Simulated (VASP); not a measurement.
Set up this calculation in VASP 6.6.1, as the native input.

```yaml
Task: single point
Functional: PBE
Dispersion: D3(BJ)
Potentials_or_basis: VASP PAW PBE potentials, release 64 (N, S, O)
Cutoff: 520 eV
k_mesh: 1 × 1 × 1
Occupations: fermi-dirac, width 0.02 eV
Spin: no spin polarisation
Dipole_correction: no
Further_INCAR_settings: LREAL = Auto; ALGO = Normal; EDIFF = 1e-06; NBANDS = 88
```

The structure of SN2O2 lies in POSCAR:

```
SN2O2
1.0
    9.5023080000      0.0000000000      0.0000000000
    0.0000000000      9.5023080000      0.0000000000
    0.0000000000      0.0000000000      9.5023080000
N S O
10 5 10
Direct
    0.0148595478      0.1504687072      0.2341536393
   -0.0020731805      0.2010564170      0.3357079143
    0.3023265506      0.7625515822      0.5205998374
    0.1918376041      0.7807997804      0.4934801103
    0.4650554371      0.7520488707      0.9772678385
    0.4367044301      0.6629021076      0.9063271786
    0.6725523946      0.1427653155      0.4201926521
    0.6161555698      0.2434040235      0.4340313953
    0.9718481026      0.0830429828      0.7729174849
    0.9666388418      0.1302736135      0.8810701569
    0.9718060076      0.7980166503      0.1316101309
    0.6392973160      0.2351007776      0.9103262071
    0.6441908639      0.6973568948      0.3964405279
    0.2456666317      0.3890633728      0.6929053447
    0.2714708890      0.4602776504      0.2287339034
    0.9182190264      0.6799611210      0.2173577198
    0.9846239461      0.7955225194     -0.0273828211
    0.5226730180      0.2364688663      0.8077195561
    0.6194916014      0.1534048360      1.0384845450
    0.5857103348      0.5566437122      0.3559451030
    0.7552796647      0.6899060733      0.4933853965
    0.1502056132      0.4473018555      0.7931862449
    0.2004881340      0.2620100296      0.6233222497
    0.2434671661      0.6044847210      0.2019719841
    0.3426220240      0.3744248239      0.1210442768
```

These files were run (other wordings do the same):

INCAR

```
SYSTEM = SN2O2
PREC = Accurate
ENCUT = 520
EDIFF = 1E-6
ISMEAR = -1
SIGMA = 0.02
LREAL = Auto
LASPH = .TRUE.
NELM = 80
ALGO = Normal
ISIF = 2
LWAVE = .FALSE.
LCHARG = .FALSE.
GGA = PE
IVDW = 12
NBANDS = 88
```

KPOINTS

```
Automatic mesh
0
G
  1 1 1
  0 0 0
```

Potentials or basis: VASP PAW PBE potentials, release 64 (N, S, O).

The run is started by

```console
$ cat potpaw_PBE.64/N/POTCAR potpaw_PBE.64/S/POTCAR potpaw_PBE.64/O/POTCAR > POTCAR
$ mpirun -np 1 vasp_gam > vasp.out
```

Results of the run:

```yaml
Pressure: -0.1 GPa
Largest_force: 4.135 eV/Å
Band_gap_on_the_k_mesh: 2.98 eV
Dispersion_energy_per_atom: -0.043 eV
```

Caveat: the k points lie up to 0.66 Å⁻¹ apart; the standard files for N, O and F lose accuracy on very short bonds.

Wall time 100 s on 1 thread of Intel(R) Xeon(R) Platinum 8488C (Sapphire Rapids), on a shared host, peak memory 0.71 GiB.
